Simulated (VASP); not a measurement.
Sn:

```xyz
2
Lattice="0.0000 3.2845 3.3029 3.2845 0.0000 3.3029 3.2845 3.2845 0.0000" Properties=species:S:1:pos:R:3 pbc="T T T"
Sn    0.0000    0.0000    0.0000
Sn    1.6422    1.6422    1.6514
```

This cell differs from its parent crystal: uniaxial z strain +0.6%.

Base run:

* Program: VASP 6.6.1
* Functional: r2SCAN
* Potentials or basis: VASP PAW PBE potentials, release 64 (Sn_d)
* Cutoff: 520 eV
* k mesh: 6 × 6 × 6
* Occupations: fermi-dirac, width 0.02 eV
* Spin: no spin polarisation

Its results: band gap on the k mesh zero (filled and empty bands touch); pressure -0.3 GPa.

Question: The run is repeated on the same cell with these changes: functional from r2SCAN to PBE. What comes out?

Answer: Band gap on the k mesh zero (bands 14 and 15 overlap by 0.18 eV); pressure 1.3 GPa.

Caveats: spin-orbit coupling is left out, which moves the levels of the heavy elements; the PAW data sets were made with another functional, which shifts forces and pressure a little (at least some runs).

Wall times with 2 atoms in the input: PBE single point, 32 s; r2SCAN single point, 2.3 min. They ran on one MPI rank of Intel Xeon Platinum 8259CL (Skylake/Cascade Lake). Launch command: `mpirun -np 1 vasp_std > vasp.out`. Each time covers all that its run computed. The hosts were shared, so the times are rough.
